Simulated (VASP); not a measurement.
SnGe2:

```
Sn Ge
1.0
     0.00000    3.30687    3.30687
     3.30687    0.00000    3.30687
     3.30687    3.30687    0.00000
Sn Ge
1 2
Direct
  0.50000 0.50000 0.50000
  0.25000 0.25000 0.25000
  0.75000 0.75000 0.75000
```

The cell was generated, and may not be a known phase.

| Item | Value |
| --- | --- |
| Program | VASP 6.6.1 |
| Task | relaxation of cell and atoms |
| Functional | PBE |
| Potentials or basis | VASP PAW PBE potentials, release 64 (Sn_d, Ge_d) |
| Cutoff | 500 eV |
| k mesh | 5 × 5 × 5 |
| Occupations | gaussian, width 0.2 eV |
| Spin | no spin polarisation |

At the start: pressure 4.6 GPa; volume 24.11 Å³/atom.

Task: How do energy, volume and symmetry change on relaxing?

Result: Over 3 steps the energy falls by 26.9 meV/atom and the volume is 26.13 Å³/atom (+8.4 %); space group Fm-3m (No. 225, to 0.1 Å) before and after.

The path:
| step | energy change (eV) | largest force (eV/Å) | pressure (GPa) | volume (Å³) |
| --- | --- | --- | --- | --- |
| 1 | 0.0000 | 0.0000 | 4.59 | 72.32 |
| 2 | -0.0773 | 0.0000 | -0.78 | 79.79 |
| 3 | -0.0807 | 0.0000 | 0.00 | 78.40 |

Final structure:
```xyz
3
Lattice="0.0000 3.3970 3.3970 3.3970 0.0000 3.3970 3.3970 3.3970 0.0000" Properties=species:S:1:pos:R:3 pbc="T T T"
Sn    3.3970    3.3970    3.3970
Ge    1.6985    1.6985    1.6985
Ge    5.0954    5.0954    5.0954
```

The PBE cell relaxation behind this (3 atoms in its input) took 83 s (wall time) on one MPI rank of Intel Xeon 8481C. Command: `mpirun -np 1 vasp_std > vasp.out`. The host was shared with other jobs.
